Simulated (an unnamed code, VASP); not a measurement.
## ScAlN2: VASP beside the unnamed code

```
Sc Al N
1.0
    -3.33100    0.00000    0.00000
     0.00000    5.76946    0.00000
     1.66550   -2.88473   -5.14100
Sc Al N
2 2 4
Direct
  0.00000 0.33333 0.00000
  0.75000 0.41667 0.50000
  0.50000 0.83333 0.00000
  0.25000 0.91667 0.50000
  0.80900 0.14233 0.61800
  0.30900 0.64233 0.61800
  0.55900 0.22567 0.11800
  0.05900 0.72567 0.11800
```

Alike in both runs: task relaxation of cell and atoms; functional PBE; k mesh 6 × 6 × 6; occupations gaussian, width 0.1 eV; no spin polarisation.

```csv
,VASP,unnamed code
version,VASP 6.6.1,unnamed code
potentials or method,"VASP PAW PBE potentials, release 64 (Sc_sv, Al, N), cutoff 600 eV","scalar-relativistic, plane waves, PAW"
valence electrons in the cell,48,48
```

|  | VASP | unnamed code | unnamed code less VASP |
| --- | --- | --- | --- |
| gap on the k mesh at the Fermi level, each at its own relaxed structure (eV) | 2.05 | 2.19 | +0.143 |
| relaxed volume (Å³/atom) | 12.08 | 12.08 | +0.002 |
| relaxed cell length with the largest relative difference (Å) | 6.111 | 6.082 | -0.0294 |

How long it took:

- unnamed code: 26 s of wall time on 4 threads of an Intel Xeon 6975P-C (Granite Rapids), started by `dft run input.yaml --threads 4 --pin off --max-ram 12288MiB --backend cpu --events-out ev --progress --plain --runs-dir out`.

Each time is that of a single run on a host shared with other jobs, which can slow it. The unnamed code's time covers its whole relaxation, of 10 steps. The unnamed code was a development build. These times show the scale of the cost.
